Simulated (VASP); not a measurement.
Input of a VASP 6.6.1 run:

The input INCAR:

```
  ALGO = Normal
  EDIFF = 1E-7
  ENCUT = 520
  GGA = PS
  ISIF = 2
  ISMEAR = 0
  LASPH = T
  LCHARG = T
  LELF = T
  LREAL = Auto
  LUSENCCL = F
  LVHAR = T
  LWAVE = F
  NBANDS = 122
  NELM = 80
  PREC = Accurate
  SIGMA = 0.1
```

The input KPOINTS:

```
k-points
0
Gamma
  2 10 6
```

Contents of POSCAR:

```
Nb2P5
1.0
   16.4308024286      0.0000000000      0.0000000000
    0.0000000000      3.2135760826      0.0000000000
    0.0000000000      0.0000000000      7.7286058109
Nb P
8 20
Direct
    0.7735559836      0.2500000000      0.3277832955
    0.2264440164      0.7500000000      0.6722167045
    0.7264440164      0.7500000000      0.8277832955
    0.2735559836      0.2500000000      0.1722167045
    0.5953840713      0.2500000000      0.3355943640
    0.4046159287      0.7500000000      0.6644056360
    0.9046159287      0.7500000000      0.8355943640
    0.0953840713      0.2500000000      0.1644056360
    0.6846437084      0.7500000000      0.1474545171
    0.3153562916      0.2500000000      0.8525454829
    0.8153562916      0.2500000000      0.6474545171
    0.1846437084      0.7500000000      0.3525454829
    0.8160448475      0.2500000000      0.0108519898
    0.1839551525      0.7500000000      0.9891480102
    0.6839551525      0.7500000000      0.5108519898
    0.3160448475      0.2500000000      0.4891480102
    0.0408057515      0.2500000000      0.4588147337
    0.9591942485      0.7500000000      0.5411852663
    0.4591942485      0.7500000000      0.9588147337
    0.5408057515      0.2500000000      0.0411852663
    0.3842854112      0.7500000000      0.1849938084
    0.6157145888      0.2500000000      0.8150061916
    0.1157145888      0.2500000000      0.6849938084
    0.8842854112      0.7500000000      0.3150061916
    0.9788251275      0.7500000000      0.1193350013
    0.0211748725      0.2500000000      0.8806649987
    0.5211748725      0.2500000000      0.6193350013
    0.4788251275      0.7500000000      0.3806649987
```

Potentials or basis: VASP PAW PBE potentials, release 64 (Nb_sv, P).

The run is started by

```bash
$ cat potpaw_PBE.64/Nb_sv/POTCAR potpaw_PBE.64/P/POTCAR > POTCAR
$ mpirun -np 1 vasp_std > vasp.out
```

Problem. Estimate the largest force.

Solution. 0.020 eV/Å.

Problem. Predict the pressure.

Solution. 10.6 GPa.

Problem. Estimate the band gap on the k mesh.

Solution. Zero (bands 102 and 103 overlap by 0.59 eV).

Forces on the atoms (eV/Å):
```
Nb  -0.006  0.000 -0.003
Nb   0.006  0.000  0.003
Nb   0.006  0.000 -0.003
Nb  -0.006  0.000  0.003
Nb   0.006  0.000  0.001
Nb  -0.006  0.000 -0.001
Nb  -0.006  0.000  0.001
Nb   0.006  0.000 -0.001
P    0.004  0.000  0.010
P   -0.004  0.000 -0.010
P   -0.004  0.000  0.010
P    0.004  0.000 -0.010
P   -0.001  0.000 -0.012
P    0.001  0.000  0.012
P    0.001  0.000 -0.012
P   -0.001  0.000  0.012
P   -0.009  0.000  0.018
P    0.009  0.000 -0.018
P    0.009  0.000  0.018
P   -0.009  0.000 -0.018
P    0.009  0.000 -0.015
P   -0.009  0.000  0.015
P   -0.009  0.000 -0.015
P    0.009  0.000  0.015
P   -0.007  0.000  0.008
P    0.007  0.000 -0.008
P    0.007  0.000  0.008
P   -0.007  0.000 -0.008
```

Caveat: the cell stands under pressure; the PAW data sets were made with another functional, which shifts forces and pressure a little.

Time and hardware: the PBEsol single point behind this (28 atoms in its input) took 9.2 min on one NVIDIA H100 GPU, with one MPI rank of AMD EPYC 7R13 (Zen 3). The host and GPU were shared, so the time is rough.
